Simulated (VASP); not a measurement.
A run of VASP 6.6.1:

File INCAR:

```
SYSTEM = AlAs
ALGO     = Normal         ! electronic algorithm
EDIFF    = 1E-6           ! SCF threshold, eV
ENCUT    = 500            ! plane-wave cutoff, eV
GGA      = CA             ! functional
GGA_COMPAT= .FALSE.      
ISIF     = 2              ! what is computed and relaxed
ISMEAR   = -1             ! smearing method
LASPH    = .TRUE.         ! aspherical terms in the spheres
LCHARG   = .FALSE.        ! write CHGCAR
LREAL    = .FALSE.        ! projectors in reciprocal space
LWAVE    = .FALSE.        ! write WAVECAR
NBANDS   = 11             ! bands
NELM     = 120            ! most SCF steps
PREC     = Accurate       ! precision mode
SIGMA    = 0.05           ! smearing width, eV
```

File KPOINTS:

```
k-points
0
G
  8 8 8
  0 0 0
```

The input POSCAR:

```
AlAs
1.0
    0.0000000000      2.8304000000      2.8304000000
    2.8304000000      0.0000000000      2.8304000000
    2.8304000000      2.8304000000      0.0000000000
As Al
1 1
Direct
    0.7500000000      0.7500000000      0.7500000000
    0.0000000000      0.0000000000      0.0000000000
```

Potentials or basis: VASP PAW LDA potentials, release 64 (As, Al).

Command:

```bash
$ cat potpaw_LDA.64/As/POTCAR potpaw_LDA.64/Al/POTCAR > POTCAR
$ mpirun -np 1 vasp_std > vasp.out
```

Hardware: 1 thread of Intel Xeon 8259CL (shared host).

**Question.** Estimate the wall time of this run.

**Answer.** Wall time 18 s on 1 thread of Intel Xeon 8259CL (shared host), peak memory 0.15 GiB. Counts: scf iterations 12, k points 29.
